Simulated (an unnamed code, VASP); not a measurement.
# Zn in VASP and in the unnamed code

INCAR

```
SYSTEM = Zn
  PREC = Accurate
  ENCUT = 520
  EDIFF = 1E-7
  ISMEAR = -1
  SIGMA = 0.1
  LREAL = .FALSE.
  LASPH = .TRUE.
  NELM = 80
  ALGO = Normal
  ISIF = 2
  LWAVE = .FALSE.
  LCHARG = .TRUE.
  GGA = B5
  ALDAX = 1.0
  AGGAX = 1.0
  AGGAC = 1.0
  ALDAC = 0.0
  LELF = .TRUE.
  LVHAR = .TRUE.
  NBANDS = 19
```

KPOINTS

```
regular mesh
0
G
  17 17 9
  0 0 0
```

The input POSCAR:

```
Zn
1.0
   -2.7422888675      2.4333053425      1.2636256656
    2.4333053425     -2.7422888675      1.2636256656
    2.8773381896      2.8773381896     -1.8295295574
Zn
2
Direct
    0.9856353095      0.0143646905      1.0000000000
    0.7643646905      0.2356353095      0.5000000000
```

Input for the unnamed code:

```yaml
crystal:
  lattice:
    - [-2.7422888675, 2.4333053425, 1.2636256656]
    - [2.4333053425, -2.7422888675, 1.2636256656]
    - [2.8773381896, 2.8773381896, -1.8295295574]
  atoms:
    - { symbol: Zn, position: [0.9856353095, 0.0143646905, 1.0] }
    - { symbol: Zn, position: [0.7643646905, 0.2356353095, 0.5] }
hamiltonian:
  xc: blyp
  pseudopotentials:
    kind: paw
    paw:
      Zn: "pseudopotentials/Zn.paw"
basis:
  ecutwfc: 420
  fft_grid_basis: typed
kpoints:
  mp_grid: { grid: [17, 17, 9], shift: [0, 0, 0] }
magnetization:
  spin_polarized: false
scf:
  occupations: { method: fermi_dirac, width: 0.1 }
  lower_state_search: "off"
output:
  stress: true
```

Alike in both runs: task single point; functional BLYP; k mesh 17 × 17 × 9; occupations fermi-dirac, width 0.1 eV; no spin polarisation.

```csv
,VASP,unnamed code
version,VASP 6.6.1,unnamed code
potentials or method,"VASP PAW PBE potentials, release 64 (Zn)","plane waves (420 eV) with PAW, scalar-relativistic"
plane-wave cutoff (eV),520,420
valence electrons in the cell,24,24
```

|  | VASP | unnamed code | unnamed code less VASP |
| --- | --- | --- | --- |
| pressure (GPa) | 4.1 | 3.8 | -0.28 |
| traceless stress, the component that is largest in VASP (GPa) | 1.98 | 1.86 | -0.119 |

VASP's potentials were made for PBE, not for BLYP.

How long it took:

- unnamed code: 9.3 s of wall time on 2 threads of an Intel Xeon Platinum 8488C (Sapphire Rapids).

Each time is that of a single run on a host shared with other jobs, which can slow it. A time includes anything else that the run computed. The unnamed code was a development build.
